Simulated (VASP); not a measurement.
# TiB: single point with LDA

Crystal: TiB.

```
CELL_PARAMETERS angstrom
0.00000 2.10100 2.19555
2.10100 0.00000 2.19555
2.10100 2.10100 0.00000
ATOMIC_POSITIONS crystal
Ti 0.75000 0.75000 0.75000
B 0.00000 0.00000 0.00000
```

This cell differs from its parent crystal: strain +0.0450 x Voigt [0, 0, 1, 0, 0, 0].

| Property | Result |
| --- | --- |
| Program | VASP 6.6.1 |
| Task | single point |
| Functional | LDA |
| Potentials or basis | VASP PAW LDA potentials, release 64 (Ti_sv, B) |
| Cutoff | 520 eV |
| k mesh | 20 × 20 × 20 |
| Occupations | gaussian, width 0.15 eV |
| Spin | no spin polarisation |
| Dipole correction | no |
| Further INCAR settings | ALGO = Normal; EDIFF = 1e-06; NBANDS = 14 |

The pressure is 88.1 GPa and the band gap on the k mesh is zero (an odd number of electrons rules out a gap without spin polarisation).

Stress tensor (GPa, compression positive):
```
85.72  0.00  0.00
 0.00 85.72  0.00
 0.00  0.00 92.84
```

Levels at points of the mesh, in eV from the Fermi level:
```
           k point  band 5  band 6  band 7  band 8  band 9  band 10  band 11  band 12
(0.00, 0.00, 0.00)   -8.79   -1.92   -1.77   -1.77    2.84     3.34    11.85    11.97
(0.50, 0.00, 0.00)   -5.49   -2.47   -1.36   -0.97    3.88     4.02     5.63     9.53
(0.50, 0.50, 0.00)   -4.50   -4.15    0.61    1.92    1.92     4.50     5.88     5.88
(0.50, 0.00, 0.50)   -4.50   -4.20    1.20    1.54    1.83     4.40     5.68     6.02
```

It took 62 s on 1 thread of Intel(R) Xeon(R) 6975P-C (Granite Rapids) (shared host), peak memory 0.28 GiB.

Caveat: the cell differs from its parent crystal (strain +0.0450 x Voigt [0, 0, 1, 0, 0, 0]); the stress differs along the axes, from 86 to 93 GPa; an odd number of electrons without spin polarisation forces a metal; a magnetic or distorted state may lie lower.
